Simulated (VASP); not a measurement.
Wanted: the native input for a VASP 6.6.1 run.

```
Task                   : single point
Functional             : LDA
Potentials or basis    : VASP PAW LDA potentials, release 64 (As)
Cutoff                 : 520 eV
k mesh                 : 12 × 12 × 12
Occupations            : gaussian, width 0.03 eV
Spin                   : non-collinear spin, zero start, spin-orbit coupling
Starting moments       : [[0.0, 0.0, 0.0], [0.0, 0.0, 0.0]] μB
Dipole correction      : no
Further INCAR settings : ALGO = Normal; EDIFF = 1e-07; NBANDS = 22
```

The structure of As lies in POSCAR:

```
As
1.0
    1.8799000000      1.0853607700      3.5158333300
   -1.8799000000      1.0853607700      3.5158333300
    0.0000000000     -2.1707215400      3.5158333300
As
2
Direct
    0.2271000000      0.2271000000      0.2271000000
    0.7729000000      0.7729000000      0.7729000000
```

The input as run:

INCAR

```
ALGO = Normal
EDIFF = 1E-7
ENCUT = 520
GGA = CA
GGA_COMPAT = False
ISIF = 2
ISMEAR = 0
LASPH = True
LCHARG = False
LNONCOLLINEAR = True
LORBIT = 11
LORBMOM = True
LREAL = False
LSORBIT = True
LWAVE = False
MAGMOM = 0 0 0 0 0 0
NBANDS = 22
NELM = 150
PREC = Accurate
SIGMA = 0.03
```

KPOINTS

```
k-points
0
Gamma
  12 12 12
```

Potentials or basis: VASP PAW LDA potentials, release 64 (As).

Run with:

```console
$ cat potpaw_LDA.64/As/POTCAR > POTCAR
$ mpirun -np 1 vasp_ncl > vasp.out
```

It gave:

- Pressure: -1.4 GPa
- Largest force: 0.134 eV/Å
- Net moment: 0.00 μB per cell
- Valence electrons inside the program's atomic spheres: As 2.72

Wall time 3 min on 1 thread of AMD EPYC 9R45 96-Core Processor (Zen 5), with other jobs on the host, peak memory 0.36 GiB.
